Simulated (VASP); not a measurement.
# MoS2 (R3m) in VASP: settings compared

MoS2 is run at these levels: PBE, LDA; tasks: elastic constants.

All numbers are computed with VASP 6.6.1; they aren't measurements. Logs are shortened: lines on timing, memory, paths and dates and some standing lists are left out, and cuts for length are marked.

## 1. The cell of the first run

Symmetry: R3m, No. 160, trigonal system. The conventional cell has a = 3.160 Å, b = 3.160 Å, c = 18.450 Å, α = 90.00°, β = 90.00°, γ = 120.00°. Within 3.2 Å of Mo (site symmetry 3m) lie 6 S at 2.39 Å and 6 Mo at 3.16 Å. S (site symmetry 3m) has 3 Mo at 2.39 Å and 7 S at 3.08 to 3.16 Å within 3.2 Å. S (site symmetry 3m) has 3 Mo at 2.39 Å and 7 S at 3.08 to 3.16 Å within 3.2 Å.

## 2. Elastic constants, PBE

INCAR

```
PREC = Accurate
ENCUT = 600
EDIFF = 1E-8
ISMEAR = 0
SIGMA = 0.01
LREAL = F
LASPH = T
NELM = 60
ALGO = Normal
ISIF = 3
LWAVE = F
LCHARG = T
GGA = PE
NBANDS = 20
IBRION = 6
NFREE = 2
POTIM = 0.015
NSW = 1
```

KPOINTS

```
Automatic mesh
0
Gamma
  7 7 7
```

POSCAR

```
MoS2
1.0
    1.5800000000      0.9122134253      6.1500000000
   -1.5800000000      0.9122134253      6.1500000000
    0.0000000000     -1.8244268506      6.1500000000
Mo S
1 2
Direct
    0.0000000000      0.0000000000      0.0000000000
    0.4170000000      0.4170000000      0.4170000000
    0.2500000000      0.2500000000      0.2500000000
```

Potentials or basis: VASP PAW PBE potentials, release 64 (Mo_sv, S).

Started as:

```
$ cat potpaw_PBE.64/Mo_sv/POTCAR potpaw_PBE.64/S/POTCAR > POTCAR
$ mpirun -np 1 vasp_std > vasp.out
```

OUTCAR:

```text
PREC = Accurate
   ENCUT = 600
   EDIFF = 1E-8
   ISMEAR = 0
   LREAL = F
   LASPH = T
   NELM = 60
   ISIF = 3
   GGA = PE
   IBRION = 6
   NFREE = 2
   POTIM = 0.015
   NSW = 1

 ion  position               nearest neighbor table
   1  0.000  0.000  0.000-   3 2.39   3 2.39   3 2.39   2 2.39   2 2.39   2 2.39
   2  0.417  0.417  0.417-   1 2.39   1 2.39   1 2.39
   3  0.250  0.250  0.250-   1 2.39   1 2.39   1 2.39

  LATTYP: Found a trigonal (rhomboedric) cell.
 ALAT       =     6.4149071181
 COS(alpha) =     0.8786713335

  Lattice vectors:

 A1 = (   1.5800000000,   0.9122134253,   6.1500000000)
 A2 = (  -1.5800000000,   0.9122134253,   6.1500000000)
 A3 = (   0.0000000000,  -1.8244268506,   6.1500000000)

Analysis of symmetry for initial positions (statically):
=====================================================================
 Subroutine PRICEL returns:
 Original cell was already a primitive cell.

 Routine SETGRP: Setting up the symmetry group for a
 trigonal (rhombohedral) supercell.

 Subroutine GETGRP returns: Found  6 space group operations
 (whereof  6 operations were pure point group operations)
 out of a pool of 12 trial point group operations.

The static configuration has the point symmetry C_3v.

Analysis of symmetry for dynamics (positions and initial velocities):
=====================================================================
 Subroutine PRICEL returns:
 Original cell was already a primitive cell.

 Routine SETGRP: Setting up the symmetry group for a
 trigonal (rhombohedral) supercell.

 Subroutine GETGRP returns: Found  6 space group operations
 (whereof  6 operations were pure point group operations)
 out of a pool of 12 trial point group operations.

The dynamic configuration has the point symmetry C_3v.

 Subroutine INISYM returns: Found  6 space group operations
 (whereof  6 operations are pure point group operations),
 and found     1 'primitive' translations

----------------------------------------------------------------------------------------

                                     Primitive cell

  volume of cell :      53.1839

  direct lattice vectors                    reciprocal lattice vectors
     1.580000000  0.912213425  6.150000000     0.316455696  0.182705781  0.054200542
    -1.580000000  0.912213425  6.150000000    -0.316455696  0.182705781  0.054200542
     0.000000000 -1.824426851  6.150000000     0.000000000 -0.365411563  0.054200542

  length of vectors
     6.414907118  6.414907118  6.414907118     0.369409406  0.369409406  0.369409406

  position of ions in fractional coordinates (direct lattice)
     0.000000000  0.000000000  0.000000000
     0.417000000  0.417000000  0.417000000
     0.250000000  0.250000000  0.250000000

  ion indices of the primitive-cell ions
   primitive index   ion index
                 1           1
                 2           2
                 3           3

----------------------------------------------------------------------------------------

 KPOINTS: Automatic mesh

Automatic generation of k-mesh.
 Grid dimensions read from file:
 generate k-points for:    7    7    7

 Generating k-lattice:

[... 99 lines left out ...]
   NGX = 25   NGY = 25   NGZ = 25

--------------------------------------- Ionic step        1  -------------------------------------------

 number of electron      26.0000000 magnetization

 Free energy of the ion-electron system (eV)
  ---------------------------------------------------
  ext. energy  EPLUGINS =         0.00000000
  ---------------------------------------------------
  free energy    TOTEN  =       -21.79093204 eV

  energy without entropy =      -21.79093204  energy(sigma->0) =      -21.79093204

------------------------ aborting loop because EDIFF is reached ----------------------------------------

  FORCE on cell =-STRESS in cart. coord.  units (eV):
  Direction    XX          YY          ZZ          XY          YZ          ZX
  --------------------------------------------------------------------------------------
  -------------------------------------------------------------------------------------
  Total        1.4696029      1.4696029      2.2422522      0.0000000      0.0000000      0.0000000
  in kB       44.2721553     44.2721553     67.5484099      0.0000000      0.0000000      0.0000000
  external PRESSURE =      52.0309068 kB  Pullay stress =       0.0000000 kB
[... 92 lines left out ...]
  FREE ENERGIE OF THE ION-ELECTRON SYSTEM (eV)
  ---------------------------------------------------
  free  energy   TOTEN  =       -21.7583277087 eV

  energy  without entropy=      -21.7583277087  energy(sigma->0) =      -21.75832771

[... ionic steps 4 to 22 ...]

--------------------------------------- Ionic step       23  -------------------------------------------

 number of electron      26.0000000 magnetization

------------------------ aborting loop because EDIFF is reached ----------------------------------------
[... 69 lines left out ...]
--------------------------------------- Ionic step       25  -------------------------------------------

 number of electron      26.0000000 magnetization

 Free energy of the ion-electron system (eV)
  ---------------------------------------------------
  ext. energy  EPLUGINS =         0.00000000
  ---------------------------------------------------
  free energy    TOTEN  =       -21.79645880 eV

  energy without entropy =      -21.79645880  energy(sigma->0) =      -21.79645880

 E-fermi :   7.6952     XC(G=0): -10.8355

 val. band max:        7.6140703415   @ k =   0.4286   0.4286   0.4286
 cond. band min:       8.6880366256   @ k =  -0.1429   0.1429   0.0000
 fundamental gap:      1.0739662841
 Fermi energy:         7.6951530909

 k-point     1 :       0.0000    0.0000    0.0000
  band No.  band energies     occupation
      1     -53.9116      2.00000
      2     -28.0747      2.00000
      3     -27.8468      2.00000
      4     -27.8468      2.00000
      5      -7.4399      2.00000
      6      -5.7372      2.00000
[... 541 lines left out ...]
     19      16.4108      0.00000
     20      16.6006      0.00000

 [... further k-points ...]
[... 5 lines left out ...]
  --------------------------------------------------------------------------------------
  -------------------------------------------------------------------------------------
  Total        1.3118896      1.3118896      1.8057509      0.0000000      0.0000000      0.0000000
  in kB       39.5210028     39.5210028     54.3986971      0.0000000      0.0000000      0.0000000
  external PRESSURE =      44.4802342 kB  Pullay stress =       0.0000000 kB
[... 18 lines left out ...]
  FREE ENERGIE OF THE ION-ELECTRON SYSTEM (eV)
  ---------------------------------------------------
  free  energy   TOTEN  =       -21.7964588001 eV

  energy  without entropy=      -21.7964588001  energy(sigma->0) =      -21.79645880

 INTERNAL STRAIN TENSORS FROM STRAINED CELLS
 ============================================

 INTERNAL STRAIN TENSOR FOR ION    1 for displacements in x,y,z  (eV/Angst):
          X           Y           Z          XY          YZ          ZX
  --------------------------------------------------------------------------------
  x     0.00000     0.00000     0.00000    -7.50470     0.00000    -0.09980
  y    -7.51364     7.52351    -0.00000    -0.00000    -0.18683     0.00004
  z    -0.19398    -0.19443    -0.18428    -0.00001    -0.00162     0.00002

 INTERNAL STRAIN TENSORS FROM DISPLACED ATOMS
 ============================================

 INTERNAL STRAIN TENSOR FOR ION    1 for displacements in x,y,z  (eV/Angst):
          X           Y           Z          XY          YZ          ZX
  --------------------------------------------------------------------------------
  x     0.00000    -0.00000     0.00000    -7.50037     0.00000    -0.10434
  y    -7.50037     7.50037    -0.00000     0.00000    -0.10434    -0.00000
  z    -0.19909    -0.19909    -0.11811     0.00000     0.00000     0.00000

 INTERNAL STRAIN TENSOR FOR ION    3 for displacements in x,y,z  (eV/Angst):
          X           Y           Z          XY          YZ          ZX
  --------------------------------------------------------------------------------
  x    -0.00000    -0.00000     0.00000     3.68734     0.00000    14.80638
  y     3.68734    -3.68734     0.00000    -0.00000    14.80639     0.00000
  z    10.79914    10.79914    29.35626     0.00000     0.00000    -0.00000

 Eigenvectors and eigenvalues of the dynamical matrix
 ----------------------------------------------------

   1 f  =   14.218117 THz    89.335065 2PiTHz  474.265337 cm-1    58.801381 meV
             X         Y         Z           dx          dy          dz
      0.000000  0.000000  0.000000     0.000000    0.000000   -0.632542
      0.000000  0.000000  7.693650    -0.000000   -0.000000    0.521632
      0.000000  0.000000  4.612500    -0.000000   -0.000000    0.572530
[... 43 lines left out ...]
   9 f/i=    0.000453 THz     0.002846 2PiTHz    0.015109 cm-1     0.001873 meV
             X         Y         Z           dx          dy          dz
      0.000000  0.000000  0.000000    -0.414485   -0.653853   -0.000000
      0.000000  0.000000  7.693650    -0.239651   -0.378051   -0.000000
      0.000000  0.000000  4.612500    -0.239631   -0.378021   -0.000000

--------------------------------------------------------------------------------------------------------

 ELASTIC MODULI CONTR FROM IONIC RELAXATION (kBar)
 Direction    XX          YY          ZZ          XY          YZ          ZX
 --------------------------------------------------------------------------------
 XX        -414.2954   -255.2437   -916.6980     -0.0000      6.5015     -0.0000
 YY        -255.2437   -414.2954   -916.6980      0.0000     -6.5015     -0.0000
 ZZ        -916.6980   -916.6980  -2510.3638     -0.0000      0.0000     -0.0000
 XY          -0.0000      0.0000     -0.0000    -79.5258      0.0000      6.5015
 YZ           6.5015     -6.5015      0.0000      0.0000  -1313.4982     -0.0000
 ZX          -0.0000     -0.0000     -0.0000      6.5015     -0.0000  -1313.4972
 --------------------------------------------------------------------------------

 TOTAL ELASTIC MODULI (kBar)
 Direction    XX          YY          ZZ          XY          YZ          ZX
 --------------------------------------------------------------------------------
 XX        2269.2589    609.4349    141.6130     -0.0000     32.7463     -0.0000
 YY         609.4349   2269.2589    141.6130      0.0000    -32.7463     -0.0000
 ZZ         141.6130    141.6130    438.8891     -0.0000      0.0000     -0.0000
 XY          -0.0000      0.0000     -0.0000    829.9120      0.0000     32.7462
 YZ          32.7463    -32.7463      0.0000      0.0000    147.2845     -0.0000
 ZX          -0.0000     -0.0000     -0.0000     32.7462     -0.0000    147.2852
 --------------------------------------------------------------------------------
```

Wall time 86 min (1 thread of Intel Xeon 6975P-C (Granite Rapids), shared host); peak memory 0.62 GiB.

Results:

| Property | Result |
| --- | --- |
| Voigt bulk modulus | 80 GPa |
| Highest phonon frequency at Γ, LO-TO splitting left out | 474 cm⁻¹ |

Phonon frequencies in cm⁻¹ (negative: imaginary):
```csv
q point,frequencies
"(0.000, 0.000, 0.000)",0 0 0 291 291 388 388 418 474
```

Elastic tensor in Voigt notation (GPa, in the Cartesian axes of the cell as first typed):
```
231  65  20   3   0   0
 65 231  20  -3   0   0
 20  20  51   0   0   0
  3  -3   0  15   0   0
  0   0   0   0  15   3
  0   0   0   0   3  83
```

Clamped-ion elastic tensor (GPa):
```
273  91 111   3   0   0
 91 273 111  -3   0   0
111 111 302   0   0   0
  3  -3   0 146   0   0
  0   0   0   0 146   3
  0   0   0   0   3  91
```

On the elastic constants: the pressures along x, y and z are 4.4, 4.4 and 6.8 GPa, from the first "in kB" line of OUTCAR. By the convention of its IBRION = 6 tables, VASP leaves the pressure out of the nine constants of the upper-left block (C11, C12, …, C33). The slopes of stress against strain, which give the moduli and decide stability, include it. So each of those nine had the mean of the pressures along its two axes added, and the others, such as C44, are unchanged. For a stress that isn't hydrostatic this is approximate, and the constants may still be off by about 2.3 GPa. That makes C11 231 GPa in place of 227, and the Voigt bulk modulus 80 GPa in place of 75. The table in the OUTCAR excerpt is as VASP printed it.

Caveat: the cell is under stress, which shifts elastic constants.

## 3. Elastic constants, LDA

INCAR

```
SYSTEM = MoS2
PREC = Accurate
ENCUT = 600
EDIFF = 1E-8
ISMEAR = 0
SIGMA = 0.01
LREAL = .FALSE.
LASPH = .TRUE.
NELM = 100
ALGO = Normal
ISIF = 3
LWAVE = .FALSE.
LCHARG = .FALSE.
GGA = CA
NBANDS = 20
IBRION = 6
NFREE = 2
POTIM = 0.015
NSW = 1
```

KPOINTS

```
Automatic mesh
0
G
  7 7 7
  0 0 0
```

POSCAR is that of step 2.

Potentials or basis: VASP PAW LDA potentials, release 64 (Mo_sv, S).

Started as:

```
$ cat potpaw_LDA.64/Mo_sv/POTCAR potpaw_LDA.64/S/POTCAR > POTCAR
$ mpirun -np 1 vasp_std > vasp.out
```

Run time: 69 min. Hardware: 1 thread of Intel Xeon 6975P-C (Granite Rapids), shared host; peak memory 0.55 GiB.

Results (log left out):

| Quantity | Value |
| --- | --- |
| Voigt bulk modulus | 67 GPa |
| Highest phonon frequency at Γ, LO-TO splitting left out | 467 cm⁻¹ |

Phonon frequencies in cm⁻¹ (negative: imaginary):
```csv
q point,frequencies
"(0.000, 0.000, 0.000)",0 0 0 288 288 384 384 409 467
```

Elastic tensor in Voigt notation (GPa, in the Cartesian axes of the cell as first typed):
```
220  55   8   3   0   0
 55 220   8  -3   0   0
  8   8  22   0   0   0
  3  -3   0  14   0   0
  0   0   0   0  14   3
  0   0   0   0   3  82
```

Clamped-ion elastic tensor (GPa):
```
259  81 101   2   0   0
 81 259 101  -2   0   0
101 101 289   0   0   0
  2  -2   0 143   0   0
  0   0   0   0 143   2
  0   0   0   0   2  89
```

On the elastic constants: here the pressures along x, y and z are −3.1, −3.1 and −0.66 GPa, so each of the nine constants of the upper-left block (C11, C12, …, C33) had the mean of the pressures along its two axes added. For a stress that isn't hydrostatic this is approximate, and the constants may still be off by about 2.4 GPa. That makes C11 220 GPa in place of 223, and the Voigt bulk modulus 67 GPa in place of 69.

Caveat: the cell is under stress, which shifts elastic constants.
